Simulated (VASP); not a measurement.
A run of VASP 6.6.1 is set up as follows.

Contents of INCAR:

```
SYSTEM = CaAlSiH
PREC     = Accurate       ! precision mode
ENCUT    = 500            ! plane-wave cutoff, eV
EDIFF    = 1E-6           ! SCF threshold, eV
ISMEAR   = 0              ! smearing method
SIGMA    = 0.03           ! smearing width, eV
LREAL    = .False.        ! projectors in reciprocal space
LASPH    = .True.         ! aspherical terms in the spheres
NELM     = 120            ! most SCF steps
ALGO     = Normal         ! electronic algorithm
ISIF     = 2              ! what is computed and relaxed
LWAVE    = .False.        ! write WAVECAR
LCHARG   = .False.        ! write CHGCAR
NBANDS   = 17             ! bands
GGA_COMPAT= .False.
```

The input KPOINTS:

```
Automatic mesh
0
Gamma
  9 9 8
  0 0 0
```

POSCAR

```
CaAlSiH
1.0
    4.1234972096      0.0000000000      0.0000000000
   -2.0617486048      3.5710533359      0.0000000000
    0.0000000000      0.0000000000      4.4945757593
Ca Al Si H
1 1 1 1
Direct
    1.0000000000      0.0000000000     -0.0112909268
    0.6666666667      0.3333333333      0.4568420844
    0.3333333333      0.6666666667      0.5990538357
    0.6666666667      0.3333333333      0.0720709405
```

Potentials or basis: VASP PAW LDA potentials, release 64 (Ca_sv, Al, Si, H).

Run with:

```console
$ cat potpaw_LDA.64/Ca_sv/POTCAR potpaw_LDA.64/Al/POTCAR potpaw_LDA.64/Si/POTCAR potpaw_LDA.64/H/POTCAR > POTCAR
$ mpirun -np 1 vasp_std > vasp.out
```

(1) Estimate the band gap on the k mesh.

(2) Predict the largest force.

Results:

(1) 0.01 eV (least direct gap 1.01 eV).

(2) 0.633 eV/Å.

Caveat: the cell differs from its parent crystal (atoms displaced along a vibrational mode, the cell strained).

Time and hardware: the LDA single point behind this (4 atoms in its input) took 82 s (wall time) on one MPI rank of Intel Xeon 8481C. The host was shared with other jobs, which can slow a run.
